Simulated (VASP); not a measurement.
Ge: elastic constants with LDA

Crystal: Ge.

```
Ge
1.0
     1.48805   -2.59469    0.00000
     1.48805    2.59469    0.00000
     0.00000    0.00000    4.72760
Ge
2
Direct
  0.33345 0.66655 0.25000
  0.66655 0.33345 0.75000
```

This isn't the form of Ge at room conditions, which is diamond.

| Item | Value |
| --- | --- |
| Program | VASP 6.6.1 |
| Task | elastic constants |
| Functional | LDA |
| Potentials or basis | VASP PAW LDA potentials, release 64 (Ge_d) |
| Cutoff | 600 eV |
| k mesh | 7 × 7 × 5 |
| Occupations | fermi-dirac, width 0.05 eV |
| Spin | no spin polarisation |
| Dipole correction | no |
| Ions in elastic constants | relaxed |
| Further INCAR settings | ALGO = Normal; EDIFF = 1e-08; IBRION = 6; POTIM = 0.015; NSW = 1; ISIF = 3 |

```yaml
Voigt_bulk_modulus: 71 GPa
Highest_phonon_frequency_at_Γ: 143 cm⁻¹
```

Phonon frequencies in cm⁻¹ (negative: imaginary):
```csv
q point,frequencies
"(0.000, 0.000, 0.000)",0 0 0 46 50 143
```

Elastic tensor in Voigt notation (GPa, in the Cartesian axes of the cell as first typed):
```
106  71  56   0   0   0
 71 123  28   0   0   0
 56  28  96   0   0   0
  0   0   0  21   0   0
  0   0   0   0  12   0
  0   0   0   0   0  36
```

Clamped-ion elastic tensor (GPa):
```
107  69  55   0   0   0
 69 130  33   0   0   0
 55  33  99   0   0   0
  0   0   0  21   0   0
  0   0   0   0  12   0
  0   0   0   0   0  37
```

Wall time 2.9 min on 1 thread of Intel(R) Xeon(R) 6975P-C (Granite Rapids) (shared host), peak memory 0.24 GiB.

Pressure term: the pressures along x, y and z are −1.1, −1.5 and −0.87 GPa, from the first "in kB" line of OUTCAR. With IBRION = 6, VASP's tables follow a convention in which the nine constants of the upper-left block (C11, C12, …, C33) lack the cell's pressure, while stability, moduli and sound speeds follow from the slopes of stress against strain, which include it. So each of those nine had the mean of the pressures along its two axes added, and the others, such as C44, are unchanged. For a stress that isn't hydrostatic this is approximate, and the constants may still be off by about 0.65 GPa. That makes C11 106 GPa in place of 107, and the Voigt bulk modulus 71 GPa in place of 72.

Caveat: the cell is under stress, which shifts elastic constants.
